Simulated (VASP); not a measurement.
A run of VASP 6.6.1:

File INCAR:

```
SYSTEM = LiTi8O16
PREC     = Accurate       ! precision mode
ENCUT    = 650            ! plane-wave cutoff, eV
EDIFF    = 1E-6           ! SCF threshold, eV
ISMEAR   = -1             ! smearing method
SIGMA    = 0.01           ! smearing width, eV
LREAL    = Auto         
LASPH    = .TRUE.         ! aspherical terms in the spheres
NELM     = 120            ! most SCF steps
ALGO     = Normal         ! electronic algorithm
ISIF     = 2              ! what is computed and relaxed
LWAVE    = .FALSE.        ! write WAVECAR
LCHARG   = .FALSE.        ! write CHGCAR
GGA      = PE             ! functional
NELECT   = 194.0        
NBANDS   = 116            ! bands
GGA_COMPAT= .FALSE.      
ISYM     = -1
```

KPOINTS

```
explicit points
1
Reciprocal
  0.25000000   0.25000000   0.25000000 1
```

File POSCAR:

```
LiTi8O16
1.0
    0.0000000000     -7.5970067500      0.0000000000
    7.5970067500      0.0000000000      0.0000000000
   -1.8992516900      1.8992516900      4.8515712600
Ti O Li
8 16 1
Direct
   -0.0045783880      0.0069153494     -0.0060071260
    0.3780805378      0.1097461704      0.4811439171
   -0.0044041828      0.5088004421      0.0082608289
    0.3787699502      0.6189852165      0.4922885540
    0.4947149876      0.0034701957     -0.0158035399
    0.8664145178      0.1133891239      0.4880332315
    0.5065312898      0.5047445334     -0.0010495569
    0.8742649829      0.6228865041      0.5048630369
    0.4637201848      0.2252644272      0.8967733888
    0.1011296209      0.1049296702      0.4091418828
    0.2688107845      0.0167728355      0.0761454342
    0.3893606114      0.3936994255      0.5797789725
    0.4791985175      0.7253412500      0.9004711599
    0.1041142958      0.5951229420      0.4133617528
    0.2683339228      0.5238529797      0.0678007149
    0.4018079125      0.8919241020      0.5727694908
    0.9780779466      0.2272613174      0.9047056644
    0.6008250114      0.1044100253      0.4025378368
    0.7683195171      0.0305173557      0.0796253377
    0.9084029654      0.3964379075      0.5884730631
    0.9659054339      0.7282460426      0.9095214238
    0.6025769940      0.5889582092      0.4061818109
    0.7713278369      0.5202618496      0.0845695091
    0.8937191127      0.8939119518      0.5779871818
    0.1623194206      0.3674741679      0.6424918512
```

Potentials or basis: VASP PAW PBE potentials, release 64 (Ti_sv, O, Li_sv).

Command:

```sh
$ cat potpaw_PBE.64/Ti_sv/POTCAR potpaw_PBE.64/O/POTCAR potpaw_PBE.64/Li_sv/POTCAR > POTCAR
$ mpirun -np 1 vasp_std > vasp.out
```

Hardware: 1 thread of Intel(R) Xeon(R) Platinum 8375C CPU @ 2.90GHz (Ice Lake), on a shared host.

Estimate the wall time of this run.

Wall time 120 s on 1 thread of Intel(R) Xeon(R) Platinum 8375C CPU @ 2.90GHz (Ice Lake), on a shared host, peak memory 0.45 GiB. Counts: scf iterations 19, k points 1.
